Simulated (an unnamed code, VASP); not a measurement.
## One calculation of Ta2N, two programs

```
Ta N
1.0
     2.70589    0.00522    0.02150
    -1.34843    2.91300   -0.03977
     0.03385   -0.05275    4.81608
Ta N
2 1
Direct
  0.68627 0.36661 0.74191
  0.31373 0.63339 0.25809
  0.99999 0.00000 0.99999
```

Change from the starting cell: all atoms moved at random, sigma 0.25 Å a component, cell strained at random, sigma 0.06; relaxed back.

Alike in both runs: functional PBE; k mesh 12 × 12 × 8; occupations gaussian, width 0.15 eV; no spin polarisation.

The unnamed code relaxed the structure, and its values are those at the end. VASP's run is a single point on that final structure, the one shown.

|  | VASP | unnamed code |
| --- | --- | --- |
| version | VASP 6.6.1 | unnamed code |
| potentials or method | VASP PAW PBE potentials, release 64 (Ta_pv, N) | scalar-relativistic, plane waves, PAW |
| plane-wave cutoff (eV) | 520 | 420 |
| valence electrons in the cell | 27 | 31 |

The unnamed code gave:

```
gap on the k mesh at the Fermi level (eV) : none
pressure (GPa)                            : 27.3
rms of the force components (eV/Å)        : 0.000
```

Which values does VASP return?

gap on the k mesh at the Fermi level (eV): none; pressure (GPa): 28.0; rms of the force components (eV/Å): 0.028.

A gap of «none» marks a metal or a gap that the smearing closes. With one functional, cell and mesh, what is left measures potentials, basis and numerics. VASP's potentials hold 27 valence electrons a cell and the unnamed code's 31, so a difference there can come from the potentials and not from the codes. The unnamed code's warnings: stress scf threshold loose.

Spin-orbit coupling is off throughout.

Cost of the runs:

- unnamed code: 227 s of wall time on 2 threads of an Arm Neoverse V1, started by `dft run input.yaml --threads 2 --pin off --max-ram 5120MiB --backend cpu --events-out ev --progress --plain --runs-dir out`.

Each run was timed once on a shared host, so it is rough. The unnamed code's time covers its whole relaxation, of 9 steps. The unnamed code was a development build. These times show the scale of the cost.
